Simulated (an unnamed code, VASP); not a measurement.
**One calculation of Lu, two programs**

```
CELL_PARAMETERS angstrom
3.20724 0.00000 0.00000
0.00000 3.20724 0.00000
0.00000 0.00000 3.20724
ATOMIC_POSITIONS crystal
Lu 0.00000 0.00000 0.00000
```

Alike in both runs: task single point; functional PBE; k mesh 11 × 11 × 11; occupations fermi-dirac, width 0.1 eV; no spin polarisation.

|  | VASP | unnamed code |
| --- | --- | --- |
| version | VASP 6.6.1 | unnamed code |
| potentials or method | VASP PAW PBE potentials, release 64 (Lu) | plane waves (420 eV) with PAW, scalar-relativistic |
| plane-wave cutoff (eV) | 520 | 420 |
| valence electrons in the cell | 25 | 25 |

|  | VASP | unnamed code | unnamed code less VASP |
| --- | --- | --- | --- |
| pressure (GPa) | 0.0 | -0.1 | -0.10 |

Neither program's run includes spin-orbit coupling.

Cost of the runs:

- unnamed code: 3.6 s of wall time on 1 thread of an Intel Xeon Platinum 8259CL (Skylake/Cascade Lake), started by `dft run input.yaml --threads 1 --pin off --max-ram 3584MiB --backend cpu --events-out ev --progress --plain --runs-dir out`.

Each time is that of a single run on a shared host, so it is rough. A time includes anything else that the run computed. The unnamed code was a development build.
